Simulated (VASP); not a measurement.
# Os (Fd-3m) in VASP: single point with r2SCAN

Aim: the single point of Os with r2SCAN.

Everything below comes from runs of VASP 6.6.1. Logs are shortened: lines on timing, memory, paths and dates and some standing lists are left out, and cuts for length are marked.

## 1. The cell of the first run

The structure is cubic, space group Fd-3m (No. 227). The conventional cell has a = 5.517 Å, b = 5.517 Å, c = 5.517 Å, α = 90.00°, β = 90.00°, γ = 90.00°. Within 3.2 Å of Os (site symmetry -43m) lie 4 Os at 2.39 Å.

This isn't the form of Os at room conditions, which is hcp.

## 2. Single point, r2SCAN

File POSCAR:

```
Os
1.0
    0.0000000000      2.7585911663      2.7585911663
    2.7585911663      0.0000000000      2.7585911663
    2.7585911663      2.7585911663      0.0000000000
Os
2
Direct
    0.0000000000      0.0000000000      0.0000000000
    0.2500000000      0.2500000000      0.2500000000
```

File INCAR.step1:

```
SYSTEM = Os
PREC = Accurate ; ENCUT = 620
ISMEAR = 0 ; SIGMA = 0.1
LREAL = .FALSE. ; LASPH = .TRUE.
NELM = 120 ; NBANDS = 23
GGA = PE ; ALGO = Normal
EDIFF = 1E-5 ; LWAVE = .TRUE.
LCHARG = .FALSE. ; GGA_COMPAT = .FALSE.
```

File INCAR.step2:

```
SYSTEM = Os
PREC = Accurate ; ENCUT = 620
EDIFF = 1E-6 ; ISMEAR = 0
SIGMA = 0.1 ; LREAL = .FALSE.
LASPH = .TRUE. ; NELM = 120
ALGO = Normal ; ISIF = 2
LWAVE = .FALSE. ; LCHARG = .FALSE.
METAGGA = R2SCAN ; LMIXTAU = .TRUE.
NBANDS = 23 ; ISTART = 1
GGA_COMPAT = .FALSE.
```

File KPOINTS:

```
Automatic mesh
0
G
  18 18 18
  0 0 0
```

Potentials or basis: VASP PAW PBE potentials, release 64 (Os_sv_GW).

On the command line:

```
$ cat potpaw_PBE.64/Os_sv_GW/POTCAR > POTCAR
$ cp INCAR.step1 INCAR
$ mpirun -np 1 vasp_std > vasp.out
$ cp INCAR.step2 INCAR
$ mpirun -np 1 vasp_std > vasp.out
```

OUTCAR:

```text
SYSTEM = Os
   PREC = Accurate
   ENCUT = 620
   EDIFF = 1E-6
   ISMEAR = 0
   LREAL = .FALSE.
   LASPH = .TRUE.
   NELM = 120
   ISIF = 2
   METAGGA = R2SCAN
   ISTART = 1

 ion  position               nearest neighbor table
   1  0.000  0.000  0.000-   2 2.39   2 2.39   2 2.39   2 2.39
   2  0.250  0.250  0.250-   1 2.39   1 2.39   1 2.39   1 2.39

  LATTYP: Found a face centered cubic cell.
 ALAT       =     5.5171823326

  Lattice vectors:

 A1 = (   0.0000000000,   2.7585911663,   2.7585911663)
 A2 = (   2.7585911663,   0.0000000000,   2.7585911663)
 A3 = (   2.7585911663,   2.7585911663,   0.0000000000)

Analysis of symmetry for initial positions (statically):
=====================================================================
 Subroutine PRICEL returns:
 Original cell was already a primitive cell.

 Routine SETGRP: Setting up the symmetry group for a
 face centered cubic supercell.

 Subroutine GETGRP returns: Found 48 space group operations
 (whereof 24 operations were pure point group operations)
 out of a pool of 48 trial point group operations.

The static configuration has the point symmetry T_d .
 The point group associated with its full space group is O_h .

Analysis of symmetry for dynamics (positions and initial velocities):
=====================================================================
 Subroutine PRICEL returns:
 Original cell was already a primitive cell.

 Routine SETGRP: Setting up the symmetry group for a
 face centered cubic supercell.

 Subroutine GETGRP returns: Found 48 space group operations
 (whereof 24 operations were pure point group operations)
 out of a pool of 48 trial point group operations.

The dynamic configuration has the point symmetry T_d .
 The point group associated with its full space group is O_h .

 Subroutine INISYM returns: Found 48 space group operations
 (whereof 24 operations are pure point group operations),
 and found     1 'primitive' translations

----------------------------------------------------------------------------------------

                                     Primitive cell

  volume of cell :      41.9848

  direct lattice vectors                    reciprocal lattice vectors
     0.000000000  2.758591166  2.758591166    -0.181251940  0.181251940  0.181251940
     2.758591166  0.000000000  2.758591166     0.181251940 -0.181251940  0.181251940
[... 80 lines left out ...]
   LNONCOLLINEAR =      F non collinear calculations
   LSORBIT =      F    spin-orbit coupling
   LASPH  =      T    aspherical Exc in radial PAW
   ENCUT  =  620.0 eV  45.57 Ry    6.75 a.u.   7.92  7.92  7.92*2*pi/ulx,y,z
   NELM   =    120;   NELMIN=  2; NELMDL=  0     # of ELM steps
   EDIFF  = 0.1E-05   stopping-criterion for ELM
   LREAL  =      F    real-space projection
   EDIFFG = 0.1E-04   stopping-criterion for IOM
   NSW    =      0    number of steps for IOM
   IBRION =     -1    ionic relax: 0-MD 1-quasi-New 2-CG
   NFREE  =      0    steps in history (QN), initial steepest desc. (CG)
   ISIF   =      2    stress and relaxation
   ISYM   =      2    0-nonsym 1-usesym 2-fastsym
   POTIM  = 0.5000    time-step for ionic-motion
   TEBEG  =    0.0;   TEEND  =   0.0 temperature during run
   PSTRESS=    0.0 pullay stress
   NELECT =      32.0000    total number of electrons
   NUPDOWN=      -1.0000    fix difference up-down
   EMIN   =  10.00;   EMAX   =-10.00  energy-range for DOS
   EFERMI =   0.00;   METHOD = LEGACY
   ISMEAR =     0;   SIGMA  =   0.10  broadening in eV -4-tet -1-fermi 0-gaus
   EFERMI_NEDOS =   21; number of points for ismear=-14 and -15
   IALGO  =     38    algorithm
   IMIX   =      4    mixing-type and parameters
     AMIX     =   0.40;   BMIX     =  1.00
     AMIX_MAG =   1.60;   BMIX_MAG =  1.00
  volume/ion in A,a.u.               =      20.99       141.66
  Fermi-wavevector in a.u.,A,eV,Ry     =   1.495412  2.825919 30.426118  2.236257
  Thomas-Fermi vector in A             =   2.607560
   LORBIT       =      0    0 simple, 1 ext, 2 COOP (PROOUT), +10 PAW based schemes
   METAGGA = R2SCAN    functional components
   LHFCALC =     F    Hartree Fock is set to
   AEXX    =    0.0000 exact exchange contribution
   IVDW    =     0    specifies the selected vdW correction
   LEPSILON=     F    determine dielectric tensor
   LRPA    =     F    only Hartree local field effects (RPA)
 non-spin polarized calculation
 Gauss-broadening in eV      SIGMA  =   0.10
  energy-cutoff  :      620.00
  volume of cell :       41.98
 maximum number of plane-waves:      1488
   NGX = 15   NGY = 15   NGZ = 15

 number of electron      32.0000002 magnetization

 Free energy of the ion-electron system (eV)
  ---------------------------------------------------
  ext. energy  EPLUGINS =         0.00000000
  ---------------------------------------------------
  free energy    TOTEN  =      -105.62125707 eV

  energy without entropy =     -105.61375004  energy(sigma->0) =     -105.61750355

 E-fermi :   7.3223     XC(G=0): -12.5816

 val. band max:        7.3158405093   @ k =  -0.4444   0.1111   0.0000
 cond. band min:       7.3440776341   @ k =   0.3333   0.1111   0.0556
 fundamental gap:      0.0282371247
 Fermi energy:         7.3222880192

 k-point     1 :       0.0000    0.0000    0.0000
  band No.  band energies     occupation
      1     -81.0306      2.00000
      2     -80.6833      2.00000
      3     -40.1556      2.00000
      4     -40.1556      2.00000
      5     -40.1556      2.00000
      6     -39.1854      2.00000
[... 613 lines left out ...]
     22      18.5210      0.00000
     23      19.8278      0.00000

 [... further k-points ...]

------------------------ aborting loop because EDIFF is reached ----------------------------------------

  FORCE on cell =-STRESS in cart. coord.  units (eV):
  Direction    XX          YY          ZZ          XY          YZ          ZX
  --------------------------------------------------------------------------------------
  -------------------------------------------------------------------------------------
  Total       -0.0520476     -0.0520476     -0.0520476      0.0000000      0.0000000      0.0000000
  in kB       -1.9861838     -1.9861838     -1.9861838      0.0000000      0.0000000      0.0000000
  external PRESSURE =      -1.9861838 kB  Pullay stress =       0.0000000 kB

 VOLUME and BASIS-vectors are now :
 -----------------------------------------------------------------------------
  energy-cutoff  :      620.00
  volume of cell :       41.98
      direct lattice vectors                 reciprocal lattice vectors
     0.000000000  2.758591166  2.758591166    -0.181251940  0.181251940  0.181251940
     2.758591166  0.000000000  2.758591166     0.181251940 -0.181251940  0.181251940
     2.758591166  2.758591166  0.000000000     0.181251940  0.181251940 -0.181251940

 POSITION                                       TOTAL-FORCE (eV/Angst)
 -----------------------------------------------------------------------------------
      0.00000      0.00000      0.00000        -0.000000     -0.000000     -0.000000
      1.37930      1.37930      1.37930         0.000000      0.000000      0.000000
 -----------------------------------------------------------------------------------
    total drift:                               -0.000000     -0.000000      0.000000

  FREE ENERGIE OF THE ION-ELECTRON SYSTEM (eV)
  ---------------------------------------------------
  free  energy   TOTEN  =      -105.6212570676 eV

  energy  without entropy=     -105.6137500403  energy(sigma->0) =     -105.61750355
```

OUTCAR.step1:

```text
SYSTEM = Os
   PREC = Accurate
   ENCUT = 620
   ISMEAR = 0
   LREAL = .FALSE.
   LASPH = .TRUE.
[... 847 lines left out ...]
      0.00000      0.00000      0.00000         0.000000     -0.000000     -0.000000
      1.37930      1.37930      1.37930        -0.000000      0.000000      0.000000
 -----------------------------------------------------------------------------------
    total drift:                               -0.000000      0.000000      0.000000

  FREE ENERGIE OF THE ION-ELECTRON SYSTEM (eV)
  ---------------------------------------------------
  free  energy   TOTEN  =       -22.1407424919 eV

  energy  without entropy=      -22.1329521685  energy(sigma->0) =      -22.13684733
```

OSZICAR.step1:

```text
N       E                     dE             d eps       ncg     rms          rms(c)
DAV:   1     0.342173528495E+03    0.34217E+03   -0.23250E+04  9434   0.162E+03
DAV:   2    -0.116023379702E+02   -0.35378E+03   -0.33672E+03 11307   0.472E+02
DAV:   3    -0.238011774491E+02   -0.12199E+02   -0.11987E+02 10715   0.821E+01
DAV:   4    -0.238809931165E+02   -0.79816E-01   -0.79766E-01  9887   0.740E+00
DAV:   5    -0.238816208796E+02   -0.62776E-03   -0.62772E-03 10650   0.566E-01    0.129E+02
DAV:   6    -0.222325933244E+02    0.16490E+01   -0.33539E+00  9208   0.126E+01    0.685E+01
DAV:   7    -0.221711150155E+02    0.61478E-01   -0.80460E-01 10412   0.626E+00    0.121E+01
DAV:   8    -0.221408712395E+02    0.30244E-01   -0.12435E-01  9138   0.279E+00    0.541E-01
DAV:   9    -0.221408236716E+02    0.47568E-04   -0.12362E-03  9999   0.298E-01    0.496E-01
DAV:  10    -0.221407366045E+02    0.87067E-04   -0.12964E-04  9929   0.128E-01    0.313E-01
DAV:  11    -0.221407424919E+02   -0.58874E-05   -0.33929E-06  5549   0.193E-02
   1 F= -.22140742E+02 E0= -.22136847E+02  d E =-.779032E-02
```

Run time: 12 min. Hardware: 1 thread of Intel Xeon Platinum 8259CL at 2.50GHz (Skylake/Cascade Lake), shared host; peak memory 0.34 GiB.

Results:

| Property | Result |
| --- | --- |
| Free energy | -105.6213 eV |
| Pressure | -0.2 GPa |
| Band gap on the k mesh | zero (bands 16 and 17 overlap by 1.14 eV) |

Caveat: the PAW data sets were made with another functional, which shifts forces and pressure a little; spin-orbit coupling is left out, which moves the levels of the heavy elements.

The gap in the log of VASP goes by the Fermi energy; the results here count the filled bands.